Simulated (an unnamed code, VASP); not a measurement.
One calculation of AlN, two programs

POSCAR

```
AlN
1.0
    3.1110021516      0.0000000000      0.0000000000
   -1.5555010758      2.6942068945      0.0000000000
    0.0000000000      0.0000000000      4.9780000000
Al N
2 2
Direct
    0.3711355520      0.7505538454     -0.0067670713
    0.5653014572      0.3051042093      0.4879967083
    0.3232213737      0.7306289409      0.3852187841
    0.7403416171      0.2137130044      0.9035515789
```

The input INCAR.step1:

```
ALGO = Normal ; EDIFF = 1E-5
ENCUT = 660 ; GGA = PE
GGA_COMPAT = False ; ISMEAR = 0
LASPH = True ; LCHARG = False
LREAL = False ; LWAVE = True
NBANDS = 16 ; NELM = 120
PREC = Accurate ; SIGMA = 0.05
```

Contents of INCAR.step2:

```
ALGO = Normal ; EDIFF = 1E-6
ENCUT = 660 ; GGA_COMPAT = False
ISIF = 2 ; ISMEAR = 0
ISTART = 1 ; LASPH = True
LCHARG = False ; LMIXTAU = True
LREAL = False ; LWAVE = False
METAGGA = R2SCAN ; NBANDS = 16
NELM = 120 ; PREC = Accurate
SIGMA = 0.05
```

Contents of KPOINTS:

```
k-points
0
Gamma
  12 12 6
```

Input for the unnamed code:

```yaml
crystal:
  lattice:
    - [3.1110021516, 0.0, 0.0]
    - [-1.5555010758, 2.6942068945, 0.0]
    - [0.0, 0.0, 4.978]
  atoms:
    - { symbol: Al, position: [0.371135552, 0.7505538454, -0.0067670713] }
    - { symbol: Al, position: [0.5653014572, 0.3051042093, 0.4879967083] }
    - { symbol: "N", position: [0.3232213737, 0.7306289409, 0.3852187841] }
    - { symbol: "N", position: [0.7403416171, 0.2137130044, 0.9035515789] }
basis:
  ecutwfc: 500
kpoints:
  mp_grid: { grid: [12, 12, 6] }
hamiltonian:
  xc: r2scan
scf:
  occupations: { method: gaussian, width: 0.05 }
output:
  forces: true
  stress: true
  eigenvalues: true
```

Change from the starting cell: all atoms moved at random (sigma 0.22 Å a component).

Alike in both runs: task single point; functional r2SCAN; k mesh 12 × 12 × 6; occupations gaussian, width 0.05 eV; no spin polarisation.

|  | VASP | unnamed code |
| --- | --- | --- |
| version | VASP 6.6.1 | unnamed code |
| potentials or method | VASP PAW PBE potentials, release 64 (Al, N) | scalar-relativistic, plane waves, PAW |
| plane-wave cutoff (eV) | 660 | 500 |
| valence electrons in the cell | 16 | 16 |

The unnamed code gave:

```
gap on the k mesh at the Fermi level (eV) : 3.29
least direct gap on the mesh (eV)         : 3.41
rms of the force components (eV/Å)        : 10.563
```

What did VASP give for the same quantities?

gap on the k mesh at the Fermi level (eV): 3.27; least direct gap on the mesh (eV): 3.41; rms of the force components (eV/Å): 10.560.

VASP's potentials were made for PBE, not for r2SCAN. Atom by atom the forces differ by 0.051 eV/Å (rms over components).

How long it took:

|  | unnamed code | VASP |
| --- | --- | --- |
| wall time | 42 s | not given |
| run on | 1 thread | 1 core |
| processor | Intel Xeon at 2.7 GHz | Intel Xeon 8259CL |
| launch command | `dft run input.yaml --threads 1 --pin off --max-ram 2560MiB --backend cpu --events-out ev --progress --plain --runs-dir out` | `mpirun -np 1 vasp_std > vasp.out` |

Each run was timed once on a shared host, so it is rough. A run may also have computed things that aren't shown. The unnamed code was a development build. These times show the scale of the cost.
